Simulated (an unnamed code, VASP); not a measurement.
## Au: VASP beside the unnamed code

```
Au
1.0
     0.00000    2.01476    2.01476
     2.01476    0.00000    2.01476
     2.01476    2.01476    0.00000
Au
1
Direct
  0.00000 0.00000 0.00000
```

Alike in both runs: task single point; functional PBE; k mesh 24 × 24 × 24; occupations gaussian, width 0.1 eV; no spin polarisation.

|  | VASP | unnamed code |
| --- | --- | --- |
| version | VASP 6.6.1 | unnamed code |
| potentials or method | VASP PAW PBE potentials, release 64 (Au) | scalar-relativistic, plane waves, PAW |
| plane-wave cutoff (eV) | 520 | 420 |
| valence electrons in the cell | 11 | 19 |

|  | VASP | unnamed code | unnamed code less VASP |
| --- | --- | --- | --- |
| gap on the k mesh at the Fermi level (eV) | none | none | - |
| pressure (GPa) | 17.0 | 17.3 | +0.36 |

A gap of «none» marks a metal or a gap that the smearing closes. VASP's potentials hold 11 valence electrons a cell and the unnamed code's 19, so a difference there can come from the potentials and not from the codes.

Spin-orbit coupling is off throughout.

Cost of the runs:

- unnamed code: 4.6 s of wall time on 1 thread of an Arm Neoverse V1, started by `dft run input.yaml --threads 1 --pin off --max-ram 3072MiB --backend cpu --events-out ev --progress --plain --runs-dir out`.

Each run was timed once on a shared host, so it is rough. A run may also have computed things that aren't shown. The unnamed code was a development build. These times show the scale of the cost.
